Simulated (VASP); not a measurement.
Here is a VASP 6.6.1 calculation.

The input INCAR:

```
SYSTEM = Nb
ALGO = Normal
EDIFF = 1E-6
ENCUT = 520
GGA = PE
ISIF = 2
ISMEAR = -1
LASPH = .TRUE.
LCHARG = .FALSE.
LREAL = .FALSE.
LWAVE = .FALSE.
NBANDS = 20
NELM = 80
PREC = Accurate
SIGMA = 0.05
```

The input KPOINTS:

```
k-points
0
G
  17 17 17
  0 0 0
```

File POSCAR:

```
Nb
1.0
   -2.3824823322      2.3824823322      1.3260024298
    2.3824823322     -2.3824823322      1.3260024298
    2.3824823322      2.3824823322     -1.3260024298
Nb
2
Direct
   -0.3750000000     -0.1250000000     -0.2500000000
    0.3750000000      0.1250000000      0.2500000000
```

Potentials or basis: VASP PAW PBE potentials, release 64 (Nb_sv).

The run is started by

```console
$ cat potpaw_PBE.64/Nb_sv/POTCAR > POTCAR
$ mpirun -np 1 vasp_std > vasp.out
```

(1) What does it give for the band gap on the k mesh?

(2) Predict the pressure.

Results:

(1) zero (bands 13 and 14 overlap by 1.65 eV).

(2) 54.9 GPa.

Caveat: the cell stands under pressure.

Cost: the PBE single point behind this (2 atoms in its input) took 3 min on one MPI rank of Intel Xeon Platinum 8375C (Ice Lake). The host was shared, so the time is rough.
